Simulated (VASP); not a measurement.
Write the native input for VASP 6.6.1 that does the following.

* Task: single point
* Functional: PBE
* Potentials or basis: VASP PAW PBE potentials, release 64 (Al)
* Cutoff: 520 eV
* k mesh: 14 × 14 × 1
* Occupations: fermi-dirac, width 0.08 eV
* Spin: no spin polarisation
* Dipole correction: yes
* Further INCAR settings: ALGO = Normal; EDIFF = 1e-06; NBANDS = 12

The structure of Al lies in POSCAR:

```
Al
1.0
    2.8574853682      0.0000000000      0.0000000000
    0.0000000000      2.8574853682      0.0000000000
    0.0000000000      0.0000000000     20.0411000000
Al
3
Direct
    0.0000000000      0.0000000000      0.3991798214
    0.5000000000      0.5000000000      0.5000000000
    0.0000000000      0.0000000000      0.6008201786
```

The input as run:

INCAR

```
ALGO     = Normal         # electronic algorithm
DIPOL    = 0.5 0.5 0.500
EDIFF    = 1E-6           # SCF threshold, eV
ENCUT    = 520            # plane-wave cutoff, eV
GGA      = PE             # functional
IDIPOL   = 3            
ISIF     = 2              # what is computed and relaxed
ISMEAR   = -1             # smearing method
LASPH    = T              # aspherical terms in the spheres
LCHARG   = F              # write CHGCAR
LDIPOL   = T            
LREAL    = F              # projectors in reciprocal space
LWAVE    = F              # write WAVECAR
NBANDS   = 12             # bands
NELM     = 60             # most SCF steps
PREC     = Accurate       # precision mode
SIGMA    = 0.08           # smearing width, eV
```

KPOINTS

```
k-points
0
Gamma
  14 14 1
```

Potentials or basis: VASP PAW PBE potentials, release 64 (Al).

Launch:

```bash
$ cat potpaw_PBE.64/Al/POTCAR > POTCAR
$ mpirun -np 1 vasp_std > vasp.out
```

It gave:

```yaml
Largest_force: 0.211 eV/Å
```

It took 100 s on 1 thread of Intel Xeon 8259CL (shared host), peak memory 0.28 GiB.
